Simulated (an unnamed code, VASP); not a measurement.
# MgSnO2 in VASP and in the unnamed code

```xyz
4
Lattice="3.9001 0.0000 0.0000 0.0000 3.9001 0.0000 0.0000 0.0000 5.2765" Properties=species:S:1:pos:R:3 pbc="T T T"
Mg    1.9501    1.9501    4.7537
Sn    0.0000    0.0000    1.0448
O     0.0000    1.9501    5.2265
O     1.9501    0.0000    5.2265
```

Alike in both runs: functional PBE; k mesh 8 × 8 × 6; occupations gaussian, width 0.02 eV; no spin polarisation.

The unnamed code relaxed the structure, and its values are those at the end. VASP's run is a single point on that final structure, the one shown.

|  | VASP | unnamed code |
| --- | --- | --- |
| version | VASP 6.6.1 | unnamed code |
| potentials or method | VASP PAW PBE potentials, release 64 (Mg, Sn_d, O) | scalar-relativistic, plane waves, PAW |
| plane-wave cutoff (eV) | 520 | 420 |
| valence electrons in the cell | 28 | 36 |

|  | VASP | unnamed code | unnamed code less VASP |
| --- | --- | --- | --- |
| gap on the k mesh at the Fermi level (eV) | 1.68 | 1.71 | +0.034 |
| least direct gap on the mesh (eV) | 2.31 | 2.33 | +0.021 |
| pressure (GPa) | 0.0 | 0.0 | +0.03 |
| rms of the force components (eV/Å) | 0.027 | 0.001 | -0.0259 |

The functional is the same, so the differences come from potentials, cutoffs and numerics. VASP's potentials hold 28 valence electrons a cell and the unnamed code's 36, so a difference there can come from the potentials and not from the codes.

How long it took:

- unnamed code: 26 s of wall time on 1 thread of an Intel Xeon at 2.7 GHz, started by `dft run input.yaml --threads 1 --pin off --max-ram 2560MiB --backend cpu --events-out ev --progress --plain --runs-dir out`.

Each run was timed once on a host shared with other jobs, which can slow it. The unnamed code's time covers its whole relaxation, of 2 steps. The unnamed code was a development build.
